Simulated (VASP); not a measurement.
Set up this calculation in VASP 6.6.1, as the native input.

| Item | Value |
| --- | --- |
| Task | single point |
| Functional | r2SCAN |
| Dispersion | rVV10 |
| Potentials or basis | VASP PAW PBE potentials, release 64 (Si) |
| Cutoff | 550 eV |
| k mesh | 10 × 10 × 10 |
| Occupations | gaussian, width 0.02 eV |
| Spin | no spin polarisation |
| Dipole correction | no |
| Further INCAR settings | ALGO = Normal; EDIFF = 1e-06; NBANDS = 11 |

Crystal: Si.

```
CELL_PARAMETERS angstrom
0.00000 2.69032 2.69032
2.69032 0.00000 2.69032
2.69032 2.69032 0.00000
ATOMIC_POSITIONS crystal
Si 0.75000 0.75000 0.75000
Si 0.50000 0.50000 0.50000
```

One way to write it, as run:

POSCAR

```
Si
1.0
    0.0000000000      2.6903175423      2.6903175423
    2.6903175423      0.0000000000      2.6903175423
    2.6903175423      2.6903175423      0.0000000000
Si
2
Direct
    0.7500000000      0.7500000000      0.7500000000
    0.5000000000      0.5000000000      0.5000000000
```

INCAR.step1

```
SYSTEM = Si
  PREC = Accurate
  ENCUT = 550
  ISMEAR = 0
  SIGMA = 0.02
  LREAL = .False.
  LASPH = .True.
  NELM = 120
  NBANDS = 11
  GGA = PE
  ALGO = Normal
  EDIFF = 1E-5
  LWAVE = .True.
  LCHARG = .False.
  GGA_COMPAT = .False.
```

INCAR.step2

```
SYSTEM = Si
  PREC = Accurate
  ENCUT = 550
  EDIFF = 1E-6
  ISMEAR = 0
  SIGMA = 0.02
  LREAL = .False.
  LASPH = .True.
  NELM = 120
  ALGO = Normal
  ISIF = 2
  LWAVE = .False.
  LCHARG = .True.
  METAGGA = R2SCAN
  LMIXTAU = .True.
  LUSE_VDW = .True.
  IVDW_NL = 2
  BPARAM = 11.95
  CPARAM = 0.0093
  LELF = .True.
  LVHAR = .True.
  NBANDS = 11
  ISTART = 1
  GGA_COMPAT = .False.
```

KPOINTS

```
Automatic mesh
0
Gamma
  10 10 10
  0 0 0
```

Potentials or basis: VASP PAW PBE potentials, release 64 (Si).

Launch:

```console
$ cat potpaw_PBE.64/Si/POTCAR > POTCAR
$ cp INCAR.step1 INCAR
$ mpirun -np 1 vasp_std > vasp.out
$ cp INCAR.step2 INCAR
$ mpirun -np 1 vasp_std > vasp.out
```

It gave:

- Pressure: 3.0 GPa
- Band gap on the k mesh: 0.70 eV (least direct gap 2.76 eV)

Caveat: the PAW data sets were made with another functional, which shifts forces and pressure a little.

Wall time 110 s on 1 thread of Intel Xeon 8481C, on a shared host, peak memory 0.28 GiB.
